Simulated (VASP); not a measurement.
# C (Fd-3m) in VASP: single point with PBE

Aim: the single point of C with PBE.

All numbers are computed with VASP 6.6.1; they aren't measurements. Logs are shortened: lines on timing, memory, paths and dates and some standing lists are left out, and cuts for length are marked.

## Step 1: The cell of the first run

Symmetry: Fd-3m, No. 227, cubic system. Conventional cell: a = 3.572 Å, b = 3.572 Å, c = 3.572 Å, α = 90.00°, β = 90.00°, γ = 90.00°. C (site symmetry -43m) has 4 C at 1.55 Å within 2.1 Å.

## Step 2: Single point, PBE

Contents of INCAR:

```
ALGO = Normal
EDIFF = 1E-6
ENCUT = 600
GGA = PE
GGA_COMPAT = False
ISIF = 2
ISMEAR = 0
LASPH = True
LCHARG = False
LREAL = False
LWAVE = False
NBANDS = 11
NELM = 120
PREC = Accurate
SIGMA = 0.005
```

Contents of KPOINTS:

```
k-points
0
Gamma
  13 13 13
```

Contents of POSCAR:

```
C
1.0
    0.0000000000      1.7858083451      1.7858083451
    1.7858083451      0.0000000000      1.7858083451
    1.7858083451      1.7858083451      0.0000000000
C
2
Direct
    0.0000000000      0.0000000000      0.0000000000
    0.2500000000      0.2500000000      0.2500000000
```

Potentials or basis: VASP PAW PBE potentials, release 64 (C).

On the command line:

```bash
> cat potpaw_PBE.64/C/POTCAR > POTCAR
> mpirun -np 1 vasp_std > vasp.out
```

OUTCAR:

```text
EDIFF = 1E-6
   ENCUT = 600
   GGA = PE
   ISIF = 2
   ISMEAR = 0
   LASPH = True
   LREAL = False
   NELM = 120
   PREC = Accurate

 ion  position               nearest neighbor table
   1  0.000  0.000  0.000-   2 1.55   2 1.55   2 1.55   2 1.55
   2  0.250  0.250  0.250-   1 1.55   1 1.55   1 1.55   1 1.55

  LATTYP: Found a face centered cubic cell.
 ALAT       =     3.5716166902

  Lattice vectors:

 A1 = (   0.0000000000,   1.7858083451,   1.7858083451)
 A2 = (   1.7858083451,   0.0000000000,   1.7858083451)
 A3 = (   1.7858083451,   1.7858083451,   0.0000000000)

Analysis of symmetry for initial positions (statically):
=====================================================================
 Subroutine PRICEL returns:
 Original cell was already a primitive cell.

 Routine SETGRP: Setting up the symmetry group for a
 face centered cubic supercell.

 Subroutine GETGRP returns: Found 48 space group operations
 (whereof 24 operations were pure point group operations)
 out of a pool of 48 trial point group operations.

The static configuration has the point symmetry T_d .
 The point group associated with its full space group is O_h .

Analysis of symmetry for dynamics (positions and initial velocities):
=====================================================================
 Subroutine PRICEL returns:
 Original cell was already a primitive cell.

 Routine SETGRP: Setting up the symmetry group for a
 face centered cubic supercell.

 Subroutine GETGRP returns: Found 48 space group operations
 (whereof 24 operations were pure point group operations)
 out of a pool of 48 trial point group operations.

The dynamic configuration has the point symmetry T_d .
 The point group associated with its full space group is O_h .

 Subroutine INISYM returns: Found 48 space group operations
 (whereof 24 operations are pure point group operations),
 and found     1 'primitive' translations

----------------------------------------------------------------------------------------

                                     Primitive cell

  volume of cell :      11.3903

  direct lattice vectors                    reciprocal lattice vectors
     0.000000000  1.785808345  1.785808345    -0.279985252  0.279985252  0.279985252
     1.785808345  0.000000000  1.785808345     0.279985252 -0.279985252  0.279985252
     1.785808345  1.785808345  0.000000000     0.279985252  0.279985252 -0.279985252

  length of vectors
     2.525514381  2.525514381  2.525514381     0.484948682  0.484948682  0.484948682

  position of ions in fractional coordinates (direct lattice)
     0.000000000  0.000000000  0.000000000
     0.250000000  0.250000000  0.250000000

  ion indices of the primitive-cell ions
   primitive index   ion index
                 1           1
                 2           2

----------------------------------------------------------------------------------------

 KPOINTS: k-points

Automatic generation of k-mesh.
 Grid dimensions read from file:
 generate k-points for:   13   13   13

 Generating k-lattice:

  Cartesian coordinates                     Fractional coordinates (reciprocal lattice)
    -0.021537327  0.021537327  0.021537327     0.076923077  0.000000000  0.000000000
     0.021537327 -0.021537327  0.021537327     0.000000000  0.076923077  0.000000000
     0.021537327  0.021537327 -0.021537327     0.000000000  0.000000000  0.076923077

  Length of vectors
     0.037303745  0.037303745  0.037303745

  Shift w.r.t. Gamma in fractional coordinates (k-lattice)
     0.000000000  0.000000000  0.000000000

 Subroutine IBZKPT returns following result:
 ===========================================

 Found     84 irreducible k-points:

 Following reciprocal coordinates:
            Coordinates               Weight
  0.000000  0.000000  0.000000      1.000000
  0.076923  0.000000  0.000000      8.000000
  0.153846  0.000000  0.000000      8.000000
  0.230769  0.000000  0.000000      8.000000
  0.307692  0.000000  0.000000      8.000000
  0.384615  0.000000  0.000000      8.000000
[... 16 lines left out ...]
  0.384615  0.153846  0.000000     24.000000
  0.461538  0.153846  0.000000     24.000000
 [... further k-points ...]
   k-points           NKPTS =     84   k-points in BZ     NKDIM =     84   number of bands    NBANDS=     11
   number of dos      NEDOS =    301   number of ions     NIONS =      2
   total plane-waves  NPLWV =   8000
   dimension x,y,z NGX =    20 NGY =   20 NGZ =   20
   dimension x,y,z NGXF=    40 NGYF=   40 NGZF=   40
   ions per type =               2
   NGX,Y,Z   is equivalent  to a cutoff of  13.17, 13.17, 13.17 a.u.
   NGXF,Y,Z  is equivalent  to a cutoff of  26.33, 26.33, 26.33 a.u.
 SYSTEM =  unknown system
   PREC   = accura    normal or accurate (medium, high low for compatibility)
   ISTART =      0    job   : 0-new  1-cont  2-samecut
   ICHARG =      2    charge: 1-file 2-atom 10-const
   ISPIN  =      1    spin polarized calculation?
   LNONCOLLINEAR =      F non collinear calculations
   LSORBIT =      F    spin-orbit coupling
   LASPH  =      T    aspherical Exc in radial PAW
   ENCUT  =  600.0 eV  44.10 Ry    6.64 a.u.   5.04  5.04  5.04*2*pi/ulx,y,z
   NELM   =    120;   NELMIN=  2; NELMDL= -5     # of ELM steps
   EDIFF  = 0.1E-05   stopping-criterion for ELM
   LREAL  =      F    real-space projection
   EDIFFG = 0.1E-04   stopping-criterion for IOM
   NSW    =      0    number of steps for IOM
   IBRION =     -1    ionic relax: 0-MD 1-quasi-New 2-CG
   NFREE  =      0    steps in history (QN), initial steepest desc. (CG)
   ISIF   =      2    stress and relaxation
   ISYM   =      2    0-nonsym 1-usesym 2-fastsym
   POTIM  = 0.5000    time-step for ionic-motion
   TEBEG  =    0.0;   TEEND  =   0.0 temperature during run
   PSTRESS=    0.0 pullay stress
   NELECT =       8.0000    total number of electrons
   NUPDOWN=      -1.0000    fix difference up-down
   EMIN   =  10.00;   EMAX   =-10.00  energy-range for DOS
   EFERMI =   0.00;   METHOD = LEGACY
   ISMEAR =     0;   SIGMA  =   0.01  broadening in eV -4-tet -1-fermi 0-gaus
   EFERMI_NEDOS =   21; number of points for ismear=-14 and -15
   IALGO  =     38    algorithm
   IMIX   =      4    mixing-type and parameters
     AMIX     =   0.40;   BMIX     =  1.00
     AMIX_MAG =   1.60;   BMIX_MAG =  1.00
  volume/ion in A,a.u.               =       5.70        38.43
  Fermi-wavevector in a.u.,A,eV,Ry     =   1.455213  2.749954 28.812318  2.117646
  Thomas-Fermi vector in A             =   2.572274
   LORBIT       =      0    0 simple, 1 ext, 2 COOP (PROOUT), +10 PAW based schemes
   GGA     = PE    functional components
   LHFCALC =     F    Hartree Fock is set to
   AEXX    =    0.0000 exact exchange contribution
   IVDW    =     0    specifies the selected vdW correction
   LEPSILON=     F    determine dielectric tensor
   LRPA    =     F    only Hartree local field effects (RPA)
 non-spin polarized calculation
 Gauss-broadening in eV      SIGMA  =   0.01
  energy-cutoff  :      600.00
  volume of cell :       11.39
 maximum number of plane-waves:       388
   NGX =  9   NGY =  9   NGZ =  9

 number of electron       7.9999999 magnetization

 Free energy of the ion-electron system (eV)
  ---------------------------------------------------
  ext. energy  EPLUGINS =         0.00000000
  ---------------------------------------------------
  free energy    TOTEN  =       -18.19052491 eV

  energy without entropy =      -18.19052491  energy(sigma->0) =      -18.19052491

 E-fermi :   9.8381     XC(G=0): -13.2301

 val. band max:        9.6692986044   @ k =   0.0000   0.0000   0.0000
 cond. band min:      13.8028917459   @ k =   0.3846   0.3846   0.0000
 fundamental gap:      4.1335931416
 Fermi energy:         9.8381108375

 k-point     1 :       0.0000    0.0000    0.0000
  band No.  band energies     occupation
      1     -11.7521      2.00000
      2       9.6693      2.00000
      3       9.6693      2.00000
      4       9.6693      2.00000
      5      15.2483      0.00000
      6      15.2483      0.00000
      7      15.2483      0.00000
      8      22.9068      0.00000
      9      28.9120      0.00000
     10      36.1605      0.00000
     11      36.1605      0.00000

 k-point     2 :       0.0769    0.0000    0.0000
  band No.  band energies     occupation
      1     -11.5889      2.00000
      2       8.6075      2.00000
      3       9.3917      2.00000
      4       9.3917      2.00000
      5      15.6115      0.00000
      6      15.6115      0.00000
      7      15.8724      0.00000
      8      23.0496      0.00000
      9      29.1874      0.00000
     10      34.2060      0.00000
     11      34.2060      0.00000

 k-point     3 :       0.1538    0.0000    0.0000
  band No.  band energies     occupation
      1     -11.1003      2.00000
      2       6.3463      2.00000
      3       8.7658      2.00000
      4       8.7658      2.00000
      5      16.4353      0.00000
      6      16.4353      0.00000
      7      16.8881      0.00000
      8      23.4660      0.00000
      9      29.8002      0.00000
     10      32.6255      0.00000
     11      32.6255      0.00000
[... 267 lines left out ...]
 k-point    23 :       0.3846    0.1538    0.0000
  band No.  band energies     occupation
      1      -8.1861      2.00000
      2       0.6985      2.00000
      3       5.8219      2.00000
      4       5.9440      2.00000
      5      16.3042      0.00000
      6      20.3468      0.00000
      7      20.3500      0.00000
      8      22.2918      0.00000
      9      30.8414      0.00000
     10      31.5307      0.00000
     11      36.5942      0.00000

 k-point    24 :       0.4615    0.1538    0.0000
  band No.  band energies     occupation
      1      -6.7563      2.00000
      2      -1.5354      2.00000
      3       5.2511      2.00000
      4       5.7828      2.00000
      5      16.7366      0.00000
      6      20.2248      0.00000
      7      20.5099      0.00000
      8      23.5467      0.00000
      9      30.2224      0.00000
     10      32.8756      0.00000
     11      36.6791      0.00000

 [... further k-points ...]

------------------------ aborting loop because EDIFF is reached ----------------------------------------

  FORCE on cell =-STRESS in cart. coord.  units (eV):
  Direction    XX          YY          ZZ          XY          YZ          ZX
  --------------------------------------------------------------------------------------
  -------------------------------------------------------------------------------------
  Total       -0.0014491     -0.0014491     -0.0014491     -0.0000000     -0.0000000     -0.0000000
  in kB       -0.2038352     -0.2038352     -0.2038352     -0.0000000     -0.0000000     -0.0000000
  external PRESSURE =      -0.2038352 kB  Pullay stress =       0.0000000 kB

 VOLUME and BASIS-vectors are now :
 -----------------------------------------------------------------------------
  energy-cutoff  :      600.00
  volume of cell :       11.39
      direct lattice vectors                 reciprocal lattice vectors
     0.000000000  1.785808345  1.785808345    -0.279985252  0.279985252  0.279985252
     1.785808345  0.000000000  1.785808345     0.279985252 -0.279985252  0.279985252
     1.785808345  1.785808345  0.000000000     0.279985252  0.279985252 -0.279985252

 POSITION                                       TOTAL-FORCE (eV/Angst)
 -----------------------------------------------------------------------------------
      0.00000      0.00000      0.00000        -0.000000     -0.000000     -0.000000
      0.89290      0.89290      0.89290         0.000000      0.000000      0.000000
 -----------------------------------------------------------------------------------
    total drift:                                0.000000      0.000000      0.000000

  FREE ENERGIE OF THE ION-ELECTRON SYSTEM (eV)
  ---------------------------------------------------
  free  energy   TOTEN  =       -18.1905249091 eV

  energy  without entropy=      -18.1905249091  energy(sigma->0) =      -18.19052491
```

Run time: 9.3 s. Hardware: 1 thread of Intel Xeon 8481C, shared host; peak memory 0.12 GiB.

What came out:

| Item | Value |
| --- | --- |
| Free energy | -18.1905 eV |
| Pressure | 0.0 GPa |
| Band gap on the k mesh | 4.13 eV (least direct gap 5.58 eV) |

Levels at points of the mesh, in eV from the valence-band top:
```
           k point  band 2  band 3  band 4  band 5  band 6  band 7
(0.00, 0.00, 0.00)    0.00    0.00    0.00    5.58    5.58    5.58
```

Caveat: an odd mesh through Γ misses points on the zone boundary, where band edges can lie.
